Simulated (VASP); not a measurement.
# WC (P-6m2) in VASP: further runs

Runs on WC. Level: r2SCAN. Tasks: single point.

All numbers are computed with VASP 6.6.1; they aren't measurements. Logs are shortened: lines on timing, memory, paths and dates and some standing lists are left out, and cuts for length are marked.

**1. The cell of the first run**

The structure is hexagonal, space group P-6m2 (No. 187). The conventional cell has a = 2.956 Å, b = 2.956 Å, c = 2.811 Å, α = 90.00°, β = 90.00°, γ = 120.00°. Within 3.0 Å of W (site symmetry -6m2) lie 6 C at 2.21 Å and 8 W at 2.81 to 2.96 Å. C (site symmetry -6m2) has 6 W at 2.21 Å and 8 C at 2.81 to 2.96 Å within 3.0 Å.

**2. Single point, r2SCAN (biaxial strain in the a-b plane: +1.5 %)**

Input file POSCAR:

```
WC
1.0
    2.9557773367      0.0000000000      0.0000000000
   -1.4778886684      2.5597782615      0.0000000000
    0.0000000000      0.0000000000      2.8106652539
W C
1 1
Direct
    0.0000000000      0.0000000000      0.0000000000
    0.6666666667      0.3333333333      0.5000000000
```

Input file INCAR.step1:

```
SYSTEM = WC
  PREC = Accurate
  ENCUT = 520
  ISMEAR = 0
  SIGMA = 0.1
  LREAL = .FALSE.
  LASPH = .TRUE.
  NELM = 80
  NBANDS = 16
  GGA = PE
  ALGO = Normal
  EDIFF = 1E-4
  LWAVE = .TRUE.
  LCHARG = .FALSE.
```

Input file INCAR.step2:

```
SYSTEM = WC
  PREC = Accurate
  ENCUT = 520
  EDIFF = 1E-6
  ISMEAR = 0
  SIGMA = 0.1
  LREAL = .FALSE.
  LASPH = .TRUE.
  NELM = 80
  ALGO = Normal
  ISIF = 2
  LWAVE = .FALSE.
  LCHARG = .FALSE.
  METAGGA = R2SCAN
  LMIXTAU = .TRUE.
  NBANDS = 16
  ISTART = 1
```

Input file KPOINTS:

```
regular mesh
0
G
  24 24 18
  0 0 0
```

Potentials or basis: VASP PAW PBE potentials, release 64 (W_sv, C).

The run is started by

```console
$ cat potpaw_PBE.64/W_sv/POTCAR potpaw_PBE.64/C/POTCAR > POTCAR
$ cp INCAR.step1 INCAR
$ mpirun -np 1 vasp_std > vasp.out
$ cp INCAR.step2 INCAR
$ mpirun -np 1 vasp_std > vasp.out
```

OUTCAR:

```text
SYSTEM = WC
   PREC = Accurate
   ENCUT = 520
   EDIFF = 1E-6
   ISMEAR = 0
   LREAL = .FALSE.
   LASPH = .TRUE.
   NELM = 80
   ISIF = 2
   METAGGA = R2SCAN
   ISTART = 1

 ion  position               nearest neighbor table
   1  0.000  0.000  0.000-   2 2.21   2 2.21   2 2.21   2 2.21   2 2.21   2 2.21
   2  0.667  0.333  0.500-   1 2.21   1 2.21   1 2.21   1 2.21   1 2.21   1 2.21

  LATTYP: Found a hexagonal cell.
 ALAT       =     2.9557773367
 C/A-ratio  =     0.9509056109

  Lattice vectors:

 A1 = (   2.9557773367,   0.0000000000,   0.0000000000)
 A2 = (  -1.4778886684,   2.5597782615,   0.0000000000)
 A3 = (   0.0000000000,   0.0000000000,   2.8106652539)

Analysis of symmetry for initial positions (statically):
=====================================================================
 Subroutine PRICEL returns:
 Original cell was already a primitive cell.

 Routine SETGRP: Setting up the symmetry group for a
 hexagonal supercell.

 Subroutine GETGRP returns: Found 12 space group operations
 (whereof 12 operations were pure point group operations)
 out of a pool of 24 trial point group operations.

The static configuration has the point symmetry D_3h.

Analysis of symmetry for dynamics (positions and initial velocities):
=====================================================================
 Subroutine PRICEL returns:
 Original cell was already a primitive cell.

 Routine SETGRP: Setting up the symmetry group for a
 hexagonal supercell.

 Subroutine GETGRP returns: Found 12 space group operations
 (whereof 12 operations were pure point group operations)
 out of a pool of 24 trial point group operations.

The dynamic configuration has the point symmetry D_3h.

 Subroutine INISYM returns: Found 12 space group operations
 (whereof 12 operations are pure point group operations),
 and found     1 'primitive' translations

----------------------------------------------------------------------------------------

                                     Primitive cell

  volume of cell :      21.2659

  direct lattice vectors                    reciprocal lattice vectors
     2.955777337  0.000000000  0.000000000     0.338320478  0.195329419  0.000000000
    -1.477888668  2.559778261  0.000000000     0.000000000  0.390658838  0.000000000
     0.000000000  0.000000000  2.810665254     0.000000000  0.000000000  0.355787655

[... 75 lines left out ...]
   ISTART =      1    job   : 0-new  1-cont  2-samecut
   ICHARG =      0    charge: 1-file 2-atom 10-const
   ISPIN  =      1    spin polarized calculation?
   LNONCOLLINEAR =      F non collinear calculations
   LSORBIT =      F    spin-orbit coupling
   LASPH  =      T    aspherical Exc in radial PAW
   ENCUT  =  520.0 eV  38.22 Ry    6.18 a.u.   5.50  5.50  5.23*2*pi/ulx,y,z
   NELM   =     80;   NELMIN=  2; NELMDL=  0     # of ELM steps
   EDIFF  = 0.1E-05   stopping-criterion for ELM
   LREAL  =      F    real-space projection
   EDIFFG = 0.1E-04   stopping-criterion for IOM
   NSW    =      0    number of steps for IOM
   IBRION =     -1    ionic relax: 0-MD 1-quasi-New 2-CG
   NFREE  =      0    steps in history (QN), initial steepest desc. (CG)
   ISIF   =      2    stress and relaxation
   ISYM   =      2    0-nonsym 1-usesym 2-fastsym
   POTIM  = 0.5000    time-step for ionic-motion
   TEBEG  =    0.0;   TEEND  =   0.0 temperature during run
   PSTRESS=    0.0 pullay stress
   NELECT =      18.0000    total number of electrons
   NUPDOWN=      -1.0000    fix difference up-down
   EMIN   =  10.00;   EMAX   =-10.00  energy-range for DOS
   EFERMI =   0.00;   METHOD = LEGACY
   ISMEAR =     0;   SIGMA  =   0.10  broadening in eV -4-tet -1-fermi 0-gaus
   EFERMI_NEDOS =   21; number of points for ismear=-14 and -15
   IALGO  =     38    algorithm
   IMIX   =      4    mixing-type and parameters
     AMIX     =   0.40;   BMIX     =  1.00
     AMIX_MAG =   1.60;   BMIX_MAG =  1.00
  volume/ion in A,a.u.               =      10.63        71.75
  Fermi-wavevector in a.u.,A,eV,Ry     =   1.548595  2.926421 32.628776  2.398147
  Thomas-Fermi vector in A             =   2.653523
   LORBIT       =      0    0 simple, 1 ext, 2 COOP (PROOUT), +10 PAW based schemes
   METAGGA = R2SCAN    functional components
   LHFCALC =     F    Hartree Fock is set to
   AEXX    =    0.0000 exact exchange contribution
   IVDW    =     0    specifies the selected vdW correction
   LEPSILON=     F    determine dielectric tensor
   LRPA    =     F    only Hartree local field effects (RPA)
 non-spin polarized calculation
 Gauss-broadening in eV      SIGMA  =   0.10
  energy-cutoff  :      520.00
  volume of cell :       21.27
 maximum number of plane-waves:       599
 NGX is ok and might be reduce to    24

 number of electron      18.0000003 magnetization

 Free energy of the ion-electron system (eV)
  ---------------------------------------------------
  ext. energy  EPLUGINS =         0.00000000
  ---------------------------------------------------
  free energy    TOTEN  =       -61.59152285 eV

  energy without entropy =      -61.59027104  energy(sigma->0) =      -61.59089695

 E-fermi :  10.6385     XC(G=0): -14.8060

 val. band max:       10.6166505709   @ k =   0.1250   0.0000   0.3889
 cond. band min:      10.6577355789   @ k =   0.4583   0.0000   0.4444
 fundamental gap:      0.0410850080
 Fermi energy:        10.6385196317

 k-point     1 :       0.0000    0.0000    0.0000
  band No.  band energies     occupation
      1     -65.3696      2.00000
      2     -28.6196      2.00000
      3     -28.6136      2.00000
      4     -28.6136      2.00000
      5      -4.4434      2.00000
      6       6.2918      2.00000
[... 433 lines left out ...]
      3     -28.7938      2.00000
      4     -28.5226      2.00000
      5      -1.1974      2.00000
      6       3.3839      2.00000
[... 8 lines left out ...]
     15      24.1646      0.00000
     16      29.1698      0.00000

 [... further k-points ...]
[... 5 lines left out ...]
  --------------------------------------------------------------------------------------
  -------------------------------------------------------------------------------------
  Total       -1.3991223     -1.3991223      0.7468546      0.0000000     -0.0000000      0.0000000
  in kB     -105.4103084   -105.4103084     56.2682531      0.0000000     -0.0000000      0.0000000
  external PRESSURE =     -51.5174546 kB  Pullay stress =       0.0000000 kB

 VOLUME and BASIS-vectors are now :
 -----------------------------------------------------------------------------
  energy-cutoff  :      520.00
  volume of cell :       21.27
      direct lattice vectors                 reciprocal lattice vectors
     2.955777337  0.000000000  0.000000000     0.338320478  0.195329419  0.000000000
    -1.477888668  2.559778261  0.000000000     0.000000000  0.390658838  0.000000000
     0.000000000  0.000000000  2.810665254     0.000000000  0.000000000  0.355787655

 POSITION                                       TOTAL-FORCE (eV/Angst)
 -----------------------------------------------------------------------------------
      0.00000      0.00000      0.00000        -0.000000      0.000000      0.000000
      1.47789      0.85326      1.40533         0.000000     -0.000000      0.000000
 -----------------------------------------------------------------------------------
    total drift:                                0.000000     -0.000000      0.000000

  FREE ENERGIE OF THE ION-ELECTRON SYSTEM (eV)
  ---------------------------------------------------
  free  energy   TOTEN  =       -61.5915228526 eV

  energy  without entropy=      -61.5902710429  energy(sigma->0) =      -61.59089695
```

OUTCAR.step1:

```text
SYSTEM = WC
   PREC = Accurate
   ENCUT = 520
   ISMEAR = 0
   LREAL = .FALSE.
   LASPH = .TRUE.
[... 679 lines left out ...]
      0.00000      0.00000      0.00000        -0.000000      0.000000      0.000000
      1.47789      0.85326      1.40533         0.000000      0.000000      0.000000
 -----------------------------------------------------------------------------------
    total drift:                               -0.000000      0.000000      0.000000

  FREE ENERGIE OF THE ION-ELECTRON SYSTEM (eV)
  ---------------------------------------------------
  free  energy   TOTEN  =       -22.4315011518 eV

  energy  without entropy=      -22.4301840576  energy(sigma->0) =      -22.43084260
```

Run time: 12 min. Hardware: 1 thread of Intel Xeon 8259CL, shared host; peak memory 0.32 GiB.

What came out:

| Quantity | Value |
| --- | --- |
| Free energy | -61.5915 eV |
| Pressure | -5.2 GPa |
| Band gap on the k mesh | zero (bands 9 and 10 overlap by 1.45 eV) |

Stress tensor (GPa, compression positive):
```
-10.54   0.00   0.00
  0.00 -10.54   0.00
  0.00   0.00   5.63
```

Caveat: the cell differs from its parent crystal (biaxial strain in the a-b plane: +1.5 %); the stress differs along the axes, from -11 to 6 GPa; the PAW data sets were made with another functional, which shifts forces and pressure a little; spin-orbit coupling is left out, which moves the levels of the heavy elements.

**3. Single point, r2SCAN (biaxial strain in the a-b plane: +1.5 %, then relaxed in part)**

POSCAR, as its differences from that of step 2:

```diff
@@ -4,3 +4,3 @@
    -1.4778886684      2.5597782615      0.0000000000
-    0.0000000000      0.0000000000      2.8106652539
+    0.0000000000      0.0000000000      2.8211584048
 W C
```

Input file INCAR.step1:

```
SYSTEM = WC
PREC = Accurate
ENCUT = 520
ISMEAR = 0
SIGMA = 0.1
LREAL = .FALSE.
LASPH = .TRUE.
NELM = 100
NBANDS = 16
GGA = PE
ALGO = Normal
EDIFF = 1E-4
LWAVE = .TRUE.
LCHARG = .FALSE.
```

Input file INCAR.step2:

```
SYSTEM = WC
PREC = Accurate
ENCUT = 520
EDIFF = 1E-6
ISMEAR = 0
SIGMA = 0.1
LREAL = .FALSE.
LASPH = .TRUE.
NELM = 100
ALGO = Normal
ISIF = 2
LWAVE = .FALSE.
LCHARG = .TRUE.
METAGGA = R2SCAN
LMIXTAU = .TRUE.
LELF = .TRUE.
LVHAR = .TRUE.
NBANDS = 16
ISTART = 1
```

Input file KPOINTS:

```
Automatic mesh
0
G
  24 24 18
  0 0 0
```

Potentials or basis: VASP PAW PBE potentials, release 64 (W_sv, C).

The run is started by

```console
$ cat potpaw_PBE.64/W_sv/POTCAR potpaw_PBE.64/C/POTCAR > POTCAR
$ cp INCAR.step1 INCAR
$ mpirun -np 1 vasp_std > vasp.out
$ cp INCAR.step2 INCAR
$ mpirun -np 1 vasp_std > vasp.out
```

It took 12 min on 1 thread of Intel Xeon 8259CL, shared host; peak memory 0.32 GiB.

The run converged. Its results:

* Free energy: -61.5935 eV
* Pressure: -6.8 GPa
* Band gap on the k mesh: zero (bands 9 and 10 overlap by 1.46 eV)

Stress tensor (GPa, compression positive):
```
-11.11   0.00   0.00
  0.00 -11.11   0.00
  0.00   0.00   1.93
```

Levels at points of the mesh, in eV from the Fermi level:
```
           k point  band 6  band 7  band 8  band 9  band 10  band 11  band 12  band 13
(0.00, 0.00, 0.00)   -4.32   -3.54   -3.54    0.31     3.32     3.32     5.88     5.88
(0.50, 0.00, 0.00)   -7.25   -3.58   -3.39   -0.66     2.49     4.42     4.67     7.21
(0.00, 0.00, 0.50)   -8.80   -2.25   -2.25   -0.53    -0.53     4.08     4.64     4.64
(0.50, 0.00, 0.50)   -6.55   -4.51   -4.26    0.21     4.29     5.38     6.70     9.35
```

Caveat: the cell differs from its parent crystal (biaxial strain in the a-b plane: +1.5 %, then relaxed in part); the stress differs along the axes, from -11 to 2 GPa; the PAW data sets were made with another functional, which shifts forces and pressure a little; spin-orbit coupling is left out, which moves the levels of the heavy elements.

The gap in the log of VASP goes by the Fermi energy; the results here count the filled bands.